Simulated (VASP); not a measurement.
# CrAgSe2 (R3m) in VASP: further runs

CrAgSe2 is run at these levels: LDA+U; tasks: single point.

Everything below comes from runs of VASP 6.6.1. Logs are shortened: lines on timing, memory, paths and dates and some standing lists are left out, and cuts for length are marked.

## Step 1: The cell of the first run

It takes space group R3m (No. 160, trigonal). Conventional cell: a = 3.682 Å, b = 3.682 Å, c = 21.230 Å, α = 90.00°, β = 90.00°, γ = 120.00°. Within 3.2 Å of Cr (site symmetry 3m) lie 6 Se at 2.46 to 2.59 Å and 1 Ag at 3.14 Å. Within 3.3 Å of Ag (site symmetry 3m) lie 4 Se at 2.46 to 2.85 Å and 1 Cr at 3.14 Å. Se (site symmetry 3m) has 1 Ag at 2.46 Å and 3 Cr at 2.59 Å within 3.3 Å. Within 3.2 Å of Se (site symmetry 3m) lie 3 Cr at 2.46 Å and 3 Ag at 2.85 Å.

## Step 2: Single point, LDA+U, collinear spin, ferromagnetic start

INCAR reads:

```
SYSTEM = CrAgSe2
PREC     = Accurate       ! precision mode
ENCUT    = 520            ! plane-wave cutoff, eV
EDIFF    = 1E-6           ! SCF threshold, eV
ISMEAR   = 0              ! smearing method
SIGMA    = 0.05           ! smearing width, eV
LREAL    = .FALSE.        ! projectors in reciprocal space
LASPH    = .TRUE.         ! aspherical terms in the spheres
NELM     = 150            ! most SCF steps
ALGO     = Normal         ! electronic algorithm
ISIF     = 2              ! what is computed and relaxed
LWAVE    = .FALSE.        ! write WAVECAR
LCHARG   = .FALSE.        ! write CHGCAR
ISPIN    = 2              ! spin polarisation
MAGMOM   = 3 0 0 0        ! initial moments
LORBIT   = 11             ! projections on sites
LMAXMIX  = 4              ! l up to which the mixer works
LDAU     = .TRUE.         ! DFT+U
LDAUTYPE = 1            
LDAUL    = 2 -1 -1        ! shell
LDAUU    = 5 0 0          ! U, eV
LDAUJ    = 0.9 0 0      
LDAUPRINT= 1            
NBANDS   = 30             ! bands
```

KPOINTS reads:

```
Automatic mesh
0
G
  6 6 6
  0 0 0
```

POSCAR reads:

```
CrAgSe2
1.0
    1.8409991200      1.0629013400      7.0766712400
   -1.8409991200      1.0629013400      7.0766712400
    0.0000000000     -2.1258026800      7.0766712400
Cr Ag Se
1 1 2
Direct
    0.0000000000      0.0000000000      0.0000000000
    0.1480000000      0.1480000000      0.1480000000
    0.2640000000      0.2640000000      0.2640000000
    0.7250000000      0.7250000000      0.7250000000
```

Potentials or basis: VASP PAW LDA potentials, release 64 (Cr_pv, Ag, Se).

Launch:

```sh
$ cat potpaw_LDA.64/Cr_pv/POTCAR potpaw_LDA.64/Ag/POTCAR potpaw_LDA.64/Se/POTCAR > POTCAR
$ mpirun -np 1 vasp_std > vasp.out
```

OUTCAR:

```text
SYSTEM = CrAgSe2
   PREC = Accurate
   ENCUT = 520
   EDIFF = 1E-6
   ISMEAR = 0
   LREAL = .FALSE.
   LASPH = .TRUE.
   NELM = 150
   ISIF = 2
   ISPIN = 2
   LORBIT = 11

 ion  position               nearest neighbor table
   1  0.000  0.000  0.000-   4 2.46   4 2.46   4 2.46   3 2.59   3 2.59   3 2.59   2 3.14
   2  0.148  0.148  0.148-   3 2.46   4 2.85   4 2.85   4 2.85   1 3.14
   3  0.264  0.264  0.264-   2 2.46   1 2.59   1 2.59   1 2.59
   4  0.725  0.725  0.725-   1 2.46   1 2.46   1 2.46   2 2.85   2 2.85   2 2.85

  LATTYP: Found a trigonal (rhomboedric) cell.
 ALAT       =     7.3890671169
 COS(alpha) =     0.8758467947

  Lattice vectors:

 A1 = (   1.8409991200,   1.0629013400,   7.0766712400)
 A2 = (  -1.8409991200,   1.0629013400,   7.0766712400)
 A3 = (   0.0000000000,  -2.1258026800,   7.0766712400)

Analysis of symmetry for initial positions (statically):
=====================================================================
 Subroutine PRICEL returns:
 Original cell was already a primitive cell.

 Routine SETGRP: Setting up the symmetry group for a
 trigonal (rhombohedral) supercell.

 Subroutine GETGRP returns: Found  6 space group operations
 (whereof  6 operations were pure point group operations)
 out of a pool of 12 trial point group operations.

The static configuration has the point symmetry C_3v.

Analysis of symmetry for dynamics (positions and initial velocities):
=====================================================================
 Subroutine PRICEL returns:
 Original cell was already a primitive cell.

 Routine SETGRP: Setting up the symmetry group for a
 trigonal (rhombohedral) supercell.

 Subroutine GETGRP returns: Found  6 space group operations
 (whereof  6 operations were pure point group operations)
 out of a pool of 12 trial point group operations.

The dynamic configuration has the point symmetry C_3v.

Analysis of structural, dynamic, and magnetic symmetry:
=====================================================================
 Subroutine PRICEL returns:
 Original cell was already a primitive cell.

 Routine SETGRP: Setting up the symmetry group for a
 trigonal (rhombohedral) supercell.
[... 177 lines left out ...]
  o =  0.2203  v =  0.0000  0.0000  0.0000  0.0000  0.0000  0.0000 -0.8184 -0.0000 -0.0000 -0.5747      0.0000  0.0000  0.0000  0.0000  0.0000  0.0000  0.0000  0.0000  0.0000  0.0000
  o =  0.4057  v = -0.5584 -0.0000  0.0000 -0.8296 -0.0000  0.0000  0.0000  0.0000  0.0000  0.0000      0.0000  0.0000  0.0000  0.0000  0.0000  0.0000  0.0000  0.0000  0.0000  0.0000
  o =  0.4057  v = -0.0000  0.8296 -0.0000 -0.0000  0.5584  0.0000  0.0000  0.0000  0.0000  0.0000      0.0000  0.0000  0.0000  0.0000  0.0000  0.0000  0.0000  0.0000  0.0000  0.0000
  o =  0.9142  v =  0.8296 -0.0000 -0.0000 -0.5584  0.0000  0.0000  0.0000  0.0000  0.0000  0.0000      0.0000  0.0000  0.0000  0.0000  0.0000  0.0000  0.0000  0.0000  0.0000  0.0000
  o =  0.9142  v =  0.0000  0.5584  0.0000 -0.0000 -0.8296  0.0000  0.0000  0.0000  0.0000  0.0000      0.0000  0.0000  0.0000  0.0000  0.0000  0.0000  0.0000  0.0000  0.0000  0.0000
  o =  0.9149  v = -0.0000  0.0000 -1.0000  0.0000 -0.0000  0.0000  0.0000  0.0000  0.0000  0.0000      0.0000  0.0000  0.0000  0.0000  0.0000  0.0000  0.0000  0.0000  0.0000  0.0000

 number of electron      34.9999997 magnetization       2.9999959

 Free energy of the ion-electron system (eV)
  ---------------------------------------------------
  ext. energy  EPLUGINS =         0.00000000
  ---------------------------------------------------
  free energy    TOTEN  =       -20.89131957 eV

  energy without entropy =      -20.89131957  energy(sigma->0) =      -20.89131957

 E-fermi :   5.3698     XC(G=0): -10.6027

 val. band max:        5.1930731300   @ k =   0.0000   0.0000   0.0000
 cond. band min:       5.5529701465   @ k =   0.5000   0.1667   0.1667
 fundamental gap:      0.3598970165
 Fermi energy:         5.3698382053

 spin component 1

 k-point     1 :       0.0000    0.0000    0.0000
  band No.  band energies     occupation
      1     -39.0486      1.00000
      2     -39.0486      1.00000
      3     -39.0457      1.00000
      4      -9.2514      1.00000
      5      -7.6960      1.00000
      6      -1.3610      1.00000
[... 1529 lines left out ...]
     28      14.3536      0.00000
     29      15.2383      0.00000

 [... further k-points ...]

 [bands above 29 left out]

------------------------ aborting loop because EDIFF is reached ----------------------------------------

  FORCE on cell =-STRESS in cart. coord.  units (eV):
  Direction    XX          YY          ZZ          XY          YZ          ZX
  --------------------------------------------------------------------------------------
  -------------------------------------------------------------------------------------
  Total       -0.5059231     -0.5059231     -1.5898304     -0.0000000     -0.0000000      0.0000000
  in kB       -9.7559210     -9.7559210    -30.6573481     -0.0000000     -0.0000000      0.0000000
  external PRESSURE =     -16.7230634 kB  Pullay stress =       0.0000000 kB

 VOLUME and BASIS-vectors are now :
 -----------------------------------------------------------------------------
  energy-cutoff  :      520.00
  volume of cell :       83.09
      direct lattice vectors                 reciprocal lattice vectors
     1.840999120  1.062901340  7.076671240     0.271591656  0.156803515  0.047103125
    -1.840999120  1.062901340  7.076671240    -0.271591656  0.156803515  0.047103125
     0.000000000 -2.125802680  7.076671240     0.000000000 -0.313607031  0.047103125

 POSITION                                       TOTAL-FORCE (eV/Angst)
 -----------------------------------------------------------------------------------
      0.00000      0.00000      0.00000         0.000000     -0.000000     -1.900018
      0.00000      0.00000      3.14204         0.000000      0.000000     -0.427089
      0.00000      0.00000      5.60472         0.000000     -0.000000      0.857791
      0.00000      0.00000     15.39176         0.000000      0.000000      1.469316
 -----------------------------------------------------------------------------------
    total drift:                                0.000000     -0.000000     -0.000452

  FREE ENERGIE OF THE ION-ELECTRON SYSTEM (eV)
  ---------------------------------------------------
  free  energy   TOTEN  =       -20.8913195722 eV

  energy  without entropy=      -20.8913195710  energy(sigma->0) =      -20.89131957

 total charge

# of ion       s       p       d       tot
------------------------------------------
    1        0.287   6.274   4.074  10.634
    2        0.335   0.216   9.243   9.794
    3        1.448   2.384   0.037   3.870
    4        1.448   2.433   0.045   3.926
--------------------------------------------------
tot          3.519  11.307  13.399  28.224

 magnetization (x)

# of ion       s       p       d       tot
------------------------------------------
    1        0.036   0.031   3.002   3.068
    2       -0.003  -0.001  -0.006  -0.010
    3       -0.004  -0.103   0.005  -0.102
    4       -0.004  -0.065   0.010  -0.059
--------------------------------------------------
tot          0.025  -0.139   3.010   2.897
```

OSZICAR:

```text
N       E                     dE             d eps       ncg     rms          rms(c)
DAV:   1     0.267278936726E+03    0.26728E+03   -0.16950E+04  3976   0.111E+03
DAV:   2    -0.609937205438E+01   -0.27338E+03   -0.25789E+03  4070   0.289E+02
DAV:   3    -0.209772658218E+02   -0.14878E+02   -0.14625E+02  4702   0.718E+01
DAV:   4    -0.211699218218E+02   -0.19266E+00   -0.19234E+00  4530   0.835E+00
DAV:   5    -0.211719603162E+02   -0.20385E-02   -0.20378E-02  4682   0.885E-01    0.123E+01
DAV:   6    -0.218087869551E+02   -0.63683E+00   -0.17459E+01  4352   0.345E+01    0.128E+01
DAV:   7    -0.208950194056E+02    0.91377E+00   -0.52149E+00  4348   0.294E+01    0.549E+00
DAV:   8    -0.208841118659E+02    0.10908E-01   -0.30836E-01  4386   0.386E+00    0.263E+00
DAV:   9    -0.208885167486E+02   -0.44049E-02   -0.59438E-02  4780   0.243E+00    0.863E-01
DAV:  10    -0.208911330073E+02   -0.26163E-02   -0.14204E-02  4360   0.907E-01    0.219E-01
DAV:  11    -0.208912200986E+02   -0.87091E-04   -0.11016E-03  4698   0.189E-01    0.114E-01
DAV:  12    -0.208912975228E+02   -0.77424E-04   -0.16901E-04  4370   0.973E-02    0.686E-02
DAV:  13    -0.208913116500E+02   -0.14127E-04   -0.19950E-05  4910   0.439E-02    0.329E-02
DAV:  14    -0.208913185978E+02   -0.69478E-05   -0.12070E-05  4710   0.345E-02    0.976E-03
DAV:  15    -0.208913195722E+02   -0.97438E-06   -0.39663E-06  3574   0.127E-02
   1 F= -.20891320E+02 E0= -.20891320E+02  d E =-.116063E-08  mag=     3.0000
```

It took 5.2 min on 1 thread of Intel Xeon 6975P-C (Granite Rapids), shared host; peak memory 0.42 GiB.

Results:

| Quantity | Value |
| --- | --- |
| Free energy | -20.8913 eV |
| Pressure | -1.7 GPa |
| Largest force | 1.900 eV/Å |
| Band gap on the k mesh | 0.36 eV (least direct gap 1.10 eV) |
| Net moment | 3.00 μB per cell |
| Site moments | Cr +3.07; Ag -0.01; Se -0.10, -0.06 μB |
| Valence electrons inside the program's atomic spheres | Cr 10.63; Ag 9.79; Se 3.87, 3.93 |

Forces on the atoms (eV/Å):
```
Cr   0.000  0.000 -1.900
Ag   0.000  0.000 -0.427
Se   0.000  0.000  0.858
Se   0.000  0.000  1.469
```

Levels at points of the mesh, in eV from the valence-band top:
Spin up:
```csv
k point,band 16,band 17,band 18,band 19,band 20,band 21,band 22,band 23
"(0.00, 0.00, 0.00)",-2.62,-1.14,-0.01,-0.01,1.20,2.08,2.08,3.44
"(0.50, 0.00, 0.00)",-2.74,-2.23,-2.11,-1.60,0.95,1.70,3.43,3.56
"(0.50, 0.50, 0.00)",-2.63,-2.03,-2.01,-1.68,1.69,2.01,2.16,2.57
"(0.50, 0.50, 0.50)",-2.47,-1.91,-0.33,-0.33,2.25,2.25,3.42,3.45
```
Spin down:
| k point | band 13 | band 14 | band 15 | band 16 | band 17 | band 18 | band 19 | band 20 |
| --- | --- | --- | --- | --- | --- | --- | --- | --- |
| (0.00, 0.00, 0.00) | -2.48 | -1.37 | 0.00 | 0.00 | 1.10 | 2.08 | 2.08 | 2.71 |
| (0.50, 0.00, 0.00) | -2.61 | -2.42 | -2.07 | -1.49 | 1.48 | 2.47 | 2.68 | 3.24 |
| (0.50, 0.50, 0.00) | -2.34 | -2.22 | -1.65 | -1.63 | 0.92 | 2.60 | 2.75 | 2.88 |
| (0.50, 0.50, 0.50) | -2.26 | -2.26 | -0.31 | -0.31 | 2.06 | 2.06 | 2.80 | 3.66 |

Eigenvalues of the final occupation matrices:
```csv
site,spin,trace,eigenvalues
site 1 d,1,3.55,0.41 0.41 0.91 0.91 0.91
site 1 d,2,0.54,0.03 0.03 0.04 0.22 0.22
```

Caveat: an empty level that is flat over the whole mesh marks a ghost state of the potentials, not a band; a cell with one magnetic atom can't hold antiferromagnetic order, which such compounds often take; forces of over 1 eV/Å act on the atoms, so gaps and moduli don't describe the material at rest. The state reached can hang on the start; a lower one may exist.

## Step 3: Single point, LDA+U, collinear spin, ferromagnetic start

INCAR reads:

```
PREC     = Accurate       # precision mode
ENCUT    = 520            # plane-wave cutoff, eV
EDIFF    = 1E-7           # SCF threshold, eV
ISMEAR   = 0              # smearing method
SIGMA    = 0.05           # smearing width, eV
LREAL    = F              # projectors in reciprocal space
LASPH    = T              # aspherical terms in the spheres
NELM     = 150            # most SCF steps
ALGO     = Normal         # electronic algorithm
ISIF     = 2              # what is computed and relaxed
LWAVE    = F              # write WAVECAR
LCHARG   = T              # write CHGCAR
ISPIN    = 2              # spin polarisation
MAGMOM   = 2.97 -0.02 -0.15 -0.1 # initial moments
LORBIT   = 11             # projections on sites
LMAXMIX  = 4              # l up to which the mixer works
LDAU     = T              # DFT+U
LDAUTYPE = 1            
LDAUL    = 2 -1 -1        # shell
LDAUU    = 5 0 0          # U, eV
LDAUJ    = 0.9 0 0      
LDAUPRINT= 1            
LELF     = T              # ELF
LVHAR    = T            
NBANDS   = 30             # bands
```

KPOINTS reads:

```
Automatic mesh
0
Gamma
  6 6 6
```

POSCAR is that of step 2.

Potentials or basis: VASP PAW LDA potentials, release 64 (Cr_pv, Ag, Se).

Launch:

```sh
$ cat potpaw_LDA.64/Cr_pv/POTCAR potpaw_LDA.64/Ag/POTCAR potpaw_LDA.64/Se/POTCAR > POTCAR
$ mpirun -np 1 vasp_std > vasp.out
```

OUTCAR:

```text
PREC = Accurate
   ENCUT = 520
   EDIFF = 1E-7
   ISMEAR = 0
   LREAL = F
   LASPH = T
   NELM = 150
   ISIF = 2
   ISPIN = 2
   LORBIT = 11

 ion  position               nearest neighbor table
   1  0.000  0.000  0.000-   4 2.46   4 2.46   4 2.46   3 2.59   3 2.59   3 2.59   2 3.14
   2  0.148  0.148  0.148-   3 2.46   4 2.85   4 2.85   4 2.85   1 3.14
   3  0.264  0.264  0.264-   2 2.46   1 2.59   1 2.59   1 2.59
   4  0.725  0.725  0.725-   1 2.46   1 2.46   1 2.46   2 2.85   2 2.85   2 2.85

[... 1805 lines left out ...]
  volume of cell :       83.09
      direct lattice vectors                 reciprocal lattice vectors
     1.840999120  1.062901340  7.076671240     0.271591656  0.156803515  0.047103125
    -1.840999120  1.062901340  7.076671240    -0.271591656  0.156803515  0.047103125
     0.000000000 -2.125802680  7.076671240     0.000000000 -0.313607031  0.047103125

 POSITION                                       TOTAL-FORCE (eV/Angst)
 -----------------------------------------------------------------------------------
      0.00000      0.00000      0.00000         0.000000      0.000000     -1.900122
      0.00000      0.00000      3.14204         0.000000     -0.000000     -0.427034
      0.00000      0.00000      5.60472         0.000000     -0.000000      0.857750
      0.00000      0.00000     15.39176         0.000000     -0.000000      1.469407
 -----------------------------------------------------------------------------------
    total drift:                                0.000000     -0.000000     -0.000482

  FREE ENERGIE OF THE ION-ELECTRON SYSTEM (eV)
  ---------------------------------------------------
  free  energy   TOTEN  =       -20.8913196408 eV

  energy  without entropy=      -20.8913196396  energy(sigma->0) =      -20.89131964

 total charge

# of ion       s       p       d       tot
------------------------------------------
    1        0.287   6.274   4.074  10.634
    2        0.335   0.216   9.243   9.794
    3        1.448   2.384   0.037   3.869
    4        1.448   2.433   0.045   3.926
--------------------------------------------------
tot          3.519  11.307  13.399  28.224

 magnetization (x)

# of ion       s       p       d       tot
------------------------------------------
    1        0.036   0.031   3.002   3.068
    2       -0.003  -0.001  -0.006  -0.010
    3       -0.004  -0.103   0.005  -0.102
    4       -0.004  -0.065   0.010  -0.059
--------------------------------------------------
tot          0.025  -0.139   3.010   2.897
```

It took 5.2 min on 1 thread of Intel Xeon 6975P-C (Granite Rapids), shared host; peak memory 0.43 GiB.

What came out:

* Free energy: -20.8913 eV
* Pressure: -1.7 GPa
* Largest force: 1.900 eV/Å
* Band gap on the k mesh: 0.36 eV (least direct gap 1.10 eV)
* Net moment: 3.00 μB per cell
* Site moments: Cr +3.07; Ag -0.01; Se -0.10, -0.06 μB
* Valence electrons inside the program's atomic spheres: Cr 10.63; Ag 9.79; Se 3.87, 3.93

Forces in eV/Å, atoms in the order of the input:
```
Cr   0.000  0.000 -1.900
Ag   0.000  0.000 -0.427
Se   0.000  0.000  0.858
Se   0.000  0.000  1.469
```

Eigenvalues of the final occupation matrices:
| site | spin | trace | eigenvalues |
| --- | --- | --- | --- |
| site 1 d | 1 | 3.55 | 0.41 0.41 0.91 0.91 0.91 |
| site 1 d | 2 | 0.54 | 0.03 0.03 0.04 0.22 0.22 |

Caveat: an empty level that is flat over the whole mesh marks a ghost state of the potentials, not a band; a cell with one magnetic atom can't hold antiferromagnetic order, which such compounds often take; forces of over 1 eV/Å act on the atoms, so gaps and moduli don't describe the material at rest. The state reached can hang on the start; a lower one may exist.
